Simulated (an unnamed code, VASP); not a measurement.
# TiAl3: VASP beside the unnamed code

Contents of INCAR:

```
SYSTEM = TiAl3
PREC     = Accurate       ! precision mode
ENCUT    = 520            ! plane-wave cutoff, eV
EDIFF    = 1E-6           ! SCF threshold, eV
ISMEAR   = 0              ! smearing method
SIGMA    = 0.1            ! smearing width, eV
LREAL    = .FALSE.        ! projectors in reciprocal space
LASPH    = .TRUE.         ! aspherical terms in the spheres
NELM     = 80             ! most SCF steps
ALGO     = Fast           ! electronic algorithm
ISIF     = 2              ! what is computed and relaxed
LWAVE    = .FALSE.        ! write WAVECAR
LCHARG   = .FALSE.        ! write CHGCAR
GGA      = PS             ! functional
NBANDS   = 18             ! bands
```

Contents of KPOINTS:

```
regular mesh
0
G
  14 14 14
  0 0 0
```

POSCAR

```
TiAl3
1.0
    3.9483448104      0.0000000000      0.0000000000
    0.0000000000      3.9483448104      0.0000000000
    0.1579337924      0.0000000000      3.9483448104
Ti Al
1 3
Direct
    0.0000000000      0.0000000000      0.0000000000
    0.5000000000      0.5000000000      0.0000000000
    0.5000000000      0.0000000000      0.5000000000
    0.0000000000      0.5000000000      0.5000000000
```

Input for the unnamed code:

```yaml
crystal:
  lattice:
    - [3.9483448104, 0.0, 0.0]
    - [0.0, 3.9483448104, 0.0]
    - [0.1579337924, 0.0, 3.9483448104]
  atoms:
    - { symbol: Ti, position: [0.0, 0.0, 0.0] }
    - { symbol: Al, position: [0.5, 0.5, 0.0] }
    - { symbol: Al, position: [0.5, 0.0, 0.5] }
    - { symbol: Al, position: [0.0, 0.5, 0.5] }
basis:
  ecutwfc: 420
kpoints:
  mp_grid: { grid: [14, 14, 14] }
hamiltonian:
  xc: pbesol
scf:
  occupations: { method: gaussian, width: 0.1 }
output:
  forces: true
  stress: true
  eigenvalues: true
```

Change from the starting cell: shear of c along a, cell held, atoms relaxed: +4.0 %.

Alike in both runs: task single point; functional PBEsol; k mesh 14 × 14 × 14; occupations gaussian, width 0.1 eV; no spin polarisation.

```csv
,VASP,unnamed code
version,VASP 6.6.1,unnamed code
potentials or method,"VASP PAW PBE potentials, release 64 (Ti_sv, Al)","scalar-relativistic, plane waves, PAW"
plane-wave cutoff (eV),520,420
valence electrons in the cell,21,21
```

```csv
,VASP,unnamed code,unnamed code less VASP
gap on the k mesh at the Fermi level (eV),none,none,-
pressure (GPa),0.3,0.2,-0.10
"traceless stress, the component that is largest in VASP (GPa)",-3.39,-3.37,+0.017
```

VASP's potentials were made for PBE, not for PBEsol. A gap of «none» marks a metal or a gap that the smearing closes. The functional is the same, so the differences come from potentials, cutoffs and numerics.

Cost of the runs:

- unnamed code: 36 s of wall time on 1 thread of an Intel Xeon Platinum 8259CL (Skylake/Cascade Lake), started by `dft run input.yaml --threads 1 --pin off --max-ram 2560MiB --backend cpu --events-out ev --progress --plain --runs-dir out`.

Each time is that of a single run on a host shared with other jobs, which can slow it. A run may also have computed things that aren't shown. The unnamed code was a development build.
